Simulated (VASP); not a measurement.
A run of VASP 6.6.1:

File INCAR:

```
PREC = Accurate
ENCUT = 520
EDIFF = 1E-6
ISMEAR = -1
SIGMA = 0.01
LREAL = False
LASPH = True
NELM = 200
ALGO = Normal
ISIF = 2
LWAVE = False
LCHARG = False
ISPIN = 2
MAGMOM = -0.01 0 0 0 0 0 0 0 0 0 0.01 0.03 0.01 0 0 0.02 0.01 0.03 0.03 0.07 0.3 0.39 0.07 0 0
LORBIT = 11
NUPDOWN = 1.0
LMAXMIX = 4
GGA = PE
NELECT = 169.0
NBANDS = 106
GGA_COMPAT = False
```

The input KPOINTS:

```
regular mesh
0
Gamma
  1 1 1
```

Contents of POSCAR:

```
Hf7H2O16
1.0
   -0.8929106187      5.2124939765      5.2775973300
    4.2687115496      0.0000000000      5.2725637241
    5.1616221682      5.2124939765     -0.0050336059
Hf O H
7 16 2
Direct
    0.4355327872      0.2738190833      0.0249282496
    0.9350621631      0.7716123380      0.5124366546
    0.0177316850      0.7759039016      0.9403664464
    0.5118351676      0.2770504601      0.4454969375
    0.0721854950      0.2129512854      0.4887528101
    0.5462054925      0.7469019593      0.9636363753
    0.9837993480      0.2270595262      0.0533450911
    0.1033482564      0.8563929397      0.6134593126
    0.6370498056      0.3499376177      0.1056322097
    0.0979844737      0.4175073050      0.1359715146
    0.6154634302      0.9321804894      0.6438966751
    0.3454237198      0.6525374761      0.9219522720
    0.8650251687      0.1648798173      0.3841057387
    0.3917638523      0.1058457424      0.3561651715
    0.8880270476      0.5849708733      0.8669824104
    0.2983819834      0.0332860983      0.0465937380
    0.8166438154      0.5179243410      0.5422973666
    0.0486727716      0.1209505477      0.8035883633
    0.5462701081      0.6290277289      0.2891719132
    0.1977991092      0.4712538458      0.4747714447
    0.6932846775      0.9799884756      0.9628672748
    0.4916871394      0.3476120805      0.7048017503
    0.9498829910      0.8797154088      0.1968731395
    0.6761837463      0.5096051479      0.5894532805
    0.4835673418      0.7524414906      0.3555569762
```

Potentials or basis: VASP PAW PBE potentials, release 64 (Hf_pv, O, H).

The run is started by

```sh
$ cat potpaw_PBE.64/Hf_pv/POTCAR potpaw_PBE.64/O/POTCAR potpaw_PBE.64/H/POTCAR > POTCAR
$ mpirun -np 1 vasp_gam > vasp.out
```

Hardware: 1 thread of Intel(R) Xeon(R) Processor (Emerald Rapids) (shared host).

**Question.** Estimate the wall time of this run.

**Answer.** Run time: 2.7 min on 1 thread of Intel(R) Xeon(R) Processor (Emerald Rapids) (shared host), peak memory 0.5 GiB. Counts: scf iterations 19, k points 1.
